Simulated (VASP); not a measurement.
# MgO (Fm-3m) in VASP: single point with LDA

Aim: the single point of MgO with LDA.

Everything below comes from runs of VASP 6.6.1. Logs are shortened: lines on timing, memory, paths and dates and some standing lists are left out, and cuts for length are marked.

### 1 The cell of the first run

The structure is cubic, space group Fm-3m (No. 225). The conventional cell has a = 4.249 Å, b = 4.249 Å, c = 4.249 Å, α = 90.00°, β = 90.00°, γ = 90.00°. Within 2.8 Å of Mg (site symmetry m-3m) lie 6 O at 2.12 Å. O (site symmetry m-3m) has 6 Mg at 2.12 Å within 2.8 Å.

### 2 Single point, LDA

File INCAR:

```
ALGO = Normal
EDIFF = 1E-6
ENCUT = 600
GGA_COMPAT = False
ISIF = 2
ISMEAR = 0
LASPH = True
LCHARG = False
LREAL = False
LWAVE = False
NBANDS = 11
NELM = 120
PREC = Accurate
SIGMA = 0.02
```

File KPOINTS:

```
k-points
0
Gamma
  10 10 10
```

File POSCAR:

```
MgO
1.0
    0.0000000000      2.1245000000      2.1245000000
    2.1245000000      0.0000000000      2.1245000000
    2.1245000000      2.1245000000      0.0000000000
Mg O
1 1
Direct
    0.0000000000      0.0000000000      0.0000000000
    0.5000000000      0.5000000000      0.5000000000
```

Potentials or basis: VASP PAW LDA potentials, release 64 (Mg, O).

On the command line:

```bash
$ cat potpaw_LDA.64/Mg/POTCAR potpaw_LDA.64/O/POTCAR > POTCAR
$ mpirun -np 1 vasp_std > vasp.out
```

OUTCAR:

```text
EDIFF = 1E-6
   ENCUT = 600
   ISIF = 2
   ISMEAR = 0
   LASPH = True
   LREAL = False
   NELM = 120
   PREC = Accurate

 ion  position               nearest neighbor table
   1  0.000  0.000  0.000-   2 2.12   2 2.12   2 2.12   2 2.12   2 2.12   2 2.12
   2  0.500  0.500  0.500-   1 2.12   1 2.12   1 2.12   1 2.12   1 2.12   1 2.12

  LATTYP: Found a face centered cubic cell.
 ALAT       =     4.2490000000

  Lattice vectors:

 A1 = (   0.0000000000,   2.1245000000,   2.1245000000)
 A2 = (   2.1245000000,   0.0000000000,   2.1245000000)
 A3 = (   2.1245000000,   2.1245000000,   0.0000000000)

Analysis of symmetry for initial positions (statically):
=====================================================================
 Subroutine PRICEL returns:
 Original cell was already a primitive cell.

 Routine SETGRP: Setting up the symmetry group for a
 face centered cubic supercell.

 Subroutine GETGRP returns: Found 48 space group operations
 (whereof 48 operations were pure point group operations)
 out of a pool of 48 trial point group operations.

The static configuration has the point symmetry O_h .

Analysis of symmetry for dynamics (positions and initial velocities):
=====================================================================
 Subroutine PRICEL returns:
 Original cell was already a primitive cell.

 Routine SETGRP: Setting up the symmetry group for a
 face centered cubic supercell.

 Subroutine GETGRP returns: Found 48 space group operations
 (whereof 48 operations were pure point group operations)
 out of a pool of 48 trial point group operations.

The dynamic configuration has the point symmetry O_h .

 Subroutine INISYM returns: Found 48 space group operations
 (whereof 48 operations are pure point group operations),
 and found     1 'primitive' translations

----------------------------------------------------------------------------------------

                                     Primitive cell

  volume of cell :      19.1779

  direct lattice vectors                    reciprocal lattice vectors
     0.000000000  2.124500000  2.124500000    -0.235349494  0.235349494  0.235349494
     2.124500000  0.000000000  2.124500000     0.235349494 -0.235349494  0.235349494
     2.124500000  2.124500000  0.000000000     0.235349494  0.235349494 -0.235349494

  length of vectors
     3.004496713  3.004496713  3.004496713     0.407637281  0.407637281  0.407637281

  position of ions in fractional coordinates (direct lattice)
     0.000000000  0.000000000  0.000000000
     0.500000000  0.500000000  0.500000000

  ion indices of the primitive-cell ions
   primitive index   ion index
                 1           1
                 2           2

----------------------------------------------------------------------------------------

 KPOINTS: k-points

Automatic generation of k-mesh.
 Grid dimensions read from file:
 generate k-points for:   10   10   10

 Generating k-lattice:

  Cartesian coordinates                     Fractional coordinates (reciprocal lattice)
    -0.023534949  0.023534949  0.023534949     0.100000000  0.000000000  0.000000000
     0.023534949 -0.023534949  0.023534949     0.000000000  0.100000000  0.000000000
     0.023534949  0.023534949 -0.023534949     0.000000000  0.000000000  0.100000000

  Length of vectors
     0.040763728  0.040763728  0.040763728

  Shift w.r.t. Gamma in fractional coordinates (k-lattice)
     0.000000000  0.000000000  0.000000000

 Subroutine IBZKPT returns following result:
 ===========================================

 Found     47 irreducible k-points:

 Following reciprocal coordinates:
            Coordinates               Weight
  0.000000  0.000000  0.000000      1.000000
  0.100000  0.000000  0.000000      8.000000
  0.200000  0.000000  0.000000      8.000000
  0.300000  0.000000  0.000000      8.000000
  0.400000  0.000000  0.000000      8.000000
  0.500000  0.000000  0.000000      4.000000
[... 16 lines left out ...]
  0.300000  0.300000  0.000000      6.000000
  0.400000  0.300000  0.000000     24.000000
 [... further k-points ...]
   k-points           NKPTS =     47   k-points in BZ     NKDIM =     47   number of bands    NBANDS=     11
   number of dos      NEDOS =    301   number of ions     NIONS =      2
   total plane-waves  NPLWV =  13824
   dimension x,y,z NGX =    24 NGY =   24 NGZ =   24
   dimension x,y,z NGXF=    48 NGYF=   48 NGZF=   48
   ions per type =               1   1
   NGX,Y,Z   is equivalent  to a cutoff of  13.28, 13.28, 13.28 a.u.
   NGXF,Y,Z  is equivalent  to a cutoff of  26.56, 26.56, 26.56 a.u.
 SYSTEM =  unknown system
   PREC   = accura    normal or accurate (medium, high low for compatibility)
   ISTART =      0    job   : 0-new  1-cont  2-samecut
   ICHARG =      2    charge: 1-file 2-atom 10-const
   ISPIN  =      1    spin polarized calculation?
   LNONCOLLINEAR =      F non collinear calculations
   LSORBIT =      F    spin-orbit coupling
   LASPH  =      T    aspherical Exc in radial PAW
   ENCUT  =  600.0 eV  44.10 Ry    6.64 a.u.   6.00  6.00  6.00*2*pi/ulx,y,z
   NELM   =    120;   NELMIN=  2; NELMDL= -5     # of ELM steps
   EDIFF  = 0.1E-05   stopping-criterion for ELM
   LREAL  =      F    real-space projection
   EDIFFG = 0.1E-04   stopping-criterion for IOM
   NSW    =      0    number of steps for IOM
   IBRION =     -1    ionic relax: 0-MD 1-quasi-New 2-CG
   NFREE  =      0    steps in history (QN), initial steepest desc. (CG)
   ISIF   =      2    stress and relaxation
   ISYM   =      2    0-nonsym 1-usesym 2-fastsym
   POTIM  = 0.5000    time-step for ionic-motion
   TEBEG  =    0.0;   TEEND  =   0.0 temperature during run
   PSTRESS=    0.0 pullay stress
   NELECT =       8.0000    total number of electrons
   NUPDOWN=      -1.0000    fix difference up-down
   EMIN   =  10.00;   EMAX   =-10.00  energy-range for DOS
   EFERMI =   0.00;   METHOD = LEGACY
   ISMEAR =     0;   SIGMA  =   0.02  broadening in eV -4-tet -1-fermi 0-gaus
   EFERMI_NEDOS =   21; number of points for ismear=-14 and -15
   IALGO  =     38    algorithm
   IMIX   =      4    mixing-type and parameters
     AMIX     =   0.40;   BMIX     =  1.00
     AMIX_MAG =   1.60;   BMIX_MAG =  1.00
  volume/ion in A,a.u.               =       9.59        64.71
  Fermi-wavevector in a.u.,A,eV,Ry     =   1.223221  2.311552 20.357968  1.496268
  Thomas-Fermi vector in A             =   2.358339
   LORBIT       =      0    0 simple, 1 ext, 2 COOP (PROOUT), +10 PAW based schemes
   GGA     = CA    functional components
   LHFCALC =     F    Hartree Fock is set to
   AEXX    =    0.0000 exact exchange contribution
   IVDW    =     0    specifies the selected vdW correction
   LEPSILON=     F    determine dielectric tensor
   LRPA    =     F    only Hartree local field effects (RPA)
 non-spin polarized calculation
 Gauss-broadening in eV      SIGMA  =   0.02
  energy-cutoff  :      600.00
  volume of cell :       19.18
 maximum number of plane-waves:       656
   NGX = 13   NGY = 13   NGZ = 13

 number of electron       8.0000004 magnetization

 Free energy of the ion-electron system (eV)
  ---------------------------------------------------
  ext. energy  EPLUGINS =         0.00000000
  ---------------------------------------------------
  free energy    TOTEN  =       -13.39875796 eV

  energy without entropy =      -13.39875796  energy(sigma->0) =      -13.39875796

 E-fermi :   2.8779     XC(G=0): -11.4659

 val. band max:        2.6822058667   @ k =   0.0000   0.0000   0.0000
 cond. band min:       7.0890741550   @ k =   0.0000   0.0000   0.0000
 fundamental gap:      4.4068682883
 Fermi energy:         2.8778695121

 k-point     1 :       0.0000    0.0000    0.0000
  band No.  band energies     occupation
      1     -14.1838      2.00000
      2       2.6822      2.00000
      3       2.6822      2.00000
      4       2.6822      2.00000
      5       7.0891      0.00000
      6      18.0673      0.00000
      7      18.0673      0.00000
      8      18.0673      0.00000
      9      22.0240      0.00000
     10      23.6351      0.00000
     11      23.6351      0.00000

 k-point     2 :       0.1000    0.0000    0.0000
  band No.  band energies     occupation
      1     -14.0785      2.00000
      2       2.0271      2.00000
      3       2.6166      2.00000
      4       2.6166      2.00000
      5       7.7170      0.00000
      6      16.8482      0.00000
      7      18.2963      0.00000
      8      18.2963      0.00000
      9      22.8402      0.00000
     10      22.8402      0.00000
     11      23.5890      0.00000

 k-point     3 :       0.2000    0.0000    0.0000
  band No.  band energies     occupation
      1     -13.7887      2.00000
      2       0.7149      2.00000
      3       2.4498      2.00000
      4       2.4498      2.00000
      5       8.8970      0.00000
      6      15.3458      0.00000
      7      18.7383      0.00000
      8      18.7383      0.00000
      9      22.1368      0.00000
     10      22.1368      0.00000
     11      24.1961      0.00000

 k-point     4 :       0.3000    0.0000    0.0000
  band No.  band energies     occupation
      1     -13.3966      2.00000
      2      -0.5921      2.00000
      3       2.2537      2.00000
      4       2.2537      2.00000
      5       9.8264      0.00000
      6      14.6253      0.00000
      7      18.7876      0.00000
      8      18.7876      0.00000
      9      22.5965      0.00000
     10      22.5965      0.00000
     11      23.5697      0.00000

 k-point     5 :       0.4000    0.0000    0.0000
  band No.  band energies     occupation
      1     -13.0443      2.00000
      2      -1.5476      2.00000
      3       2.1025      2.00000
      4       2.1025      2.00000
      5      10.1973      0.00000
      6      14.6523      0.00000
      7      18.5383      0.00000
      8      18.5383      0.00000
      9      23.0433      0.00000
     10      23.8188      0.00000
     11      23.8188      0.00000
[... 211 lines left out ...]
 k-point    21 :      -0.3000    0.2000    0.0000
  band No.  band energies     occupation
      1     -12.9653      2.00000
      2      -0.9624      2.00000
      3       0.8937      2.00000
      4       2.0456      2.00000
      5      11.5807      0.00000
      6      14.2227      0.00000
      7      16.2797      0.00000
      8      19.3796      0.00000
      9      22.4369      0.00000
     10      23.1474      0.00000
     11      26.9261      0.00000

 k-point    22 :      -0.2000    0.2000    0.0000
  band No.  band energies     occupation
      1     -13.2797      2.00000
      2      -0.3955      2.00000
      3       1.3588      2.00000
      4       2.2525      2.00000
      5      10.7550      0.00000
      6      14.2357      0.00000
      7      17.2037      0.00000
      8      19.8273      0.00000
      9      20.6947      0.00000
     10      23.4283      0.00000
     11      26.6760      0.00000

 k-point    23 :       0.3000    0.3000    0.0000
  band No.  band energies     occupation
      1     -13.1932      2.00000
      2      -0.4415      2.00000
      3       1.7541      2.00000
      4       1.7541      2.00000
      5      11.1208      0.00000
      6      12.8370      0.00000
      7      16.5288      0.00000
      8      19.9996      0.00000
      9      19.9996      0.00000
     10      26.2360      0.00000
     11      29.2155      0.00000

 k-point    24 :       0.4000    0.3000    0.0000
  band No.  band energies     occupation
      1     -12.9446      2.00000
      2      -0.8609      2.00000
      3       1.3911      2.00000
      4       1.6092      2.00000
      5      11.8232      0.00000
      6      12.5620      0.00000
      7      15.7344      0.00000
      8      20.2046      0.00000
      9      20.4114      0.00000
     10      26.9381      0.00000
     11      28.8576      0.00000

 [... further k-points ...]

------------------------ aborting loop because EDIFF is reached ----------------------------------------

  FORCE on cell =-STRESS in cart. coord.  units (eV):
  Direction    XX          YY          ZZ          XY          YZ          ZX
  --------------------------------------------------------------------------------------
  -------------------------------------------------------------------------------------
  Total       -1.3871472     -1.3871472     -1.3871472      0.0000000      0.0000000      0.0000000
  in kB     -115.8865192   -115.8865192   -115.8865192      0.0000000      0.0000000      0.0000000
  external PRESSURE =    -115.8865192 kB  Pullay stress =       0.0000000 kB

 VOLUME and BASIS-vectors are now :
 -----------------------------------------------------------------------------
  energy-cutoff  :      600.00
  volume of cell :       19.18
      direct lattice vectors                 reciprocal lattice vectors
     0.000000000  2.124500000  2.124500000    -0.235349494  0.235349494  0.235349494
     2.124500000  0.000000000  2.124500000     0.235349494 -0.235349494  0.235349494
     2.124500000  2.124500000  0.000000000     0.235349494  0.235349494 -0.235349494

 POSITION                                       TOTAL-FORCE (eV/Angst)
 -----------------------------------------------------------------------------------
      0.00000      0.00000      0.00000        -0.000000     -0.000000     -0.000000
      2.12450      2.12450      2.12450         0.000000      0.000000      0.000000
 -----------------------------------------------------------------------------------
    total drift:                               -0.000000     -0.000000      0.000000

  FREE ENERGIE OF THE ION-ELECTRON SYSTEM (eV)
  ---------------------------------------------------
  free  energy   TOTEN  =       -13.3987579640 eV

  energy  without entropy=      -13.3987579640  energy(sigma->0) =      -13.39875796
```

It took 4.1 s on 1 thread of Intel Xeon 8481C, shared host; peak memory 0.14 GiB.

Results:

* Free energy: -13.3988 eV
* Pressure: -11.6 GPa
* Band gap on the k mesh: 4.41 eV

Levels at points of the mesh, in eV from the valence-band top:
| k point | band 1 | band 2 | band 3 | band 4 | band 5 | band 6 | band 7 | band 8 |
| --- | --- | --- | --- | --- | --- | --- | --- | --- |
| (0.00, 0.00, 0.00) | -16.87 | 0.00 | 0.00 | 0.00 | 4.41 | 15.39 | 15.39 | 15.39 |
| (0.50, 0.00, 0.00) | -15.58 | -4.58 | -0.64 | -0.64 | 7.57 | 12.11 | 15.74 | 15.74 |
| (0.50, 0.50, 0.00) | -15.32 | -4.04 | -1.34 | -1.34 | 8.87 | 9.42 | 12.62 | 18.24 |

Caveat: the cell stands under tension.
